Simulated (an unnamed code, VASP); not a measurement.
## TiSi6Mo: VASP beside the unnamed code

INCAR

```
SYSTEM = TiSi6Mo
  PREC = Accurate
  ENCUT = 600
  EDIFF = 1E-6
  ISMEAR = 0
  SIGMA = 0.1
  LREAL = .False.
  LASPH = .True.
  NELM = 80
  ALGO = Normal
  ISIF = 3
  LWAVE = .False.
  LCHARG = .False.
  GGA = PE
  IBRION = 2
  NSW = 100
  EDIFFG = -0.01
```

Contents of KPOINTS:

```
regular mesh
0
Gamma
  6 6 6
  0 0 0
```

POSCAR

```
TiSi6Mo
1.0
    3.7094920272      2.1416762205      2.4975719919
   -3.7094920272      2.1416762205      2.4975719919
    0.0000000000     -4.2833524409      2.4975719919
Ti Si Mo
1 6 1
Direct
    0.7125965349      0.7125965349      0.7125965349
    0.9020417815      0.2291517242      0.5697483443
    0.5697483443      0.9020417815      0.2291517242
    0.2291517242      0.5697483443      0.9020417815
    0.5697483443      0.2291517242      0.9020417815
    0.2291517242      0.9020417815      0.5697483443
    0.9020417815      0.5697483443      0.2291517242
    0.1014258853      0.1014258853      0.1014258853
```

Input for the unnamed code:

```yaml
crystal:
  lattice:
    - [3.7094920272, 2.1416762205, 2.4975719919]
    - [-3.7094920272, 2.1416762205, 2.4975719919]
    - [0.0, -4.2833524409, 2.4975719919]
  atoms:
    - { symbol: Ti, position: [0.7125965349, 0.7125965349, 0.7125965349] }
    - { symbol: Si, position: [0.9020417815, 0.2291517242, 0.5697483443] }
    - { symbol: Si, position: [0.5697483443, 0.9020417815, 0.2291517242] }
    - { symbol: Si, position: [0.2291517242, 0.5697483443, 0.9020417815] }
    - { symbol: Si, position: [0.5697483443, 0.2291517242, 0.9020417815] }
    - { symbol: Si, position: [0.2291517242, 0.9020417815, 0.5697483443] }
    - { symbol: Si, position: [0.9020417815, 0.5697483443, 0.2291517242] }
    - { symbol: Mo, position: [0.1014258853, 0.1014258853, 0.1014258853] }
basis:
  ecutwfc: 420
kpoints:
  mp_grid: { grid: [6, 6, 6] }
hamiltonian:
  xc: pbe
scf:
  occupations: { method: gaussian, width: 0.1 }
output:
  forces: true
  stress: true
  eigenvalues: true
  write_density: true
  write_potential: true
  elf: true
  volumetric_format: npy
relax:
  adjacent_minimum: "off"
  f_tol: 0.01
  max_steps: 80
  cell: { stress_tol: 0.05 }
```

Alike in both runs: task relaxation of cell and atoms; functional PBE; k mesh 6 × 6 × 6; occupations gaussian, width 0.1 eV; no spin polarisation.

```csv
,VASP,unnamed code
version,VASP 6.6.1,unnamed code
potentials or method,"VASP PAW PBE potentials, release 64 (Ti_sv, Si, Mo_sv)","scalar-relativistic, plane waves, PAW"
plane-wave cutoff (eV),600,420
valence electrons in the cell,50,50
```

|  | VASP | unnamed code | unnamed code less VASP |
| --- | --- | --- | --- |
| gap on the k mesh at the Fermi level, each at its own relaxed structure (eV) | none | none | - |
| relaxed volume (Å³/atom) | 14.91 | 14.91 | +0.002 |
| relaxed length of the cell vector where the two differ most in proportion (Å) | 4.962 | 4.963 | +0.0001 |

A gap of «none» marks a metal or a gap that the smearing closes.

Time and hardware:

- unnamed code: 72 s of wall time on 1 thread of an Intel Xeon at 2.7 GHz, started by `dft run input.yaml --threads 1 --pin off --max-ram 2560MiB --backend cpu --events-out ev --progress --plain --runs-dir out`.

Each run was timed once on a host shared with other jobs, which can slow it. The unnamed code's time covers its whole relaxation, of 6 steps. The unnamed code was a development build. These times show the scale of the cost.
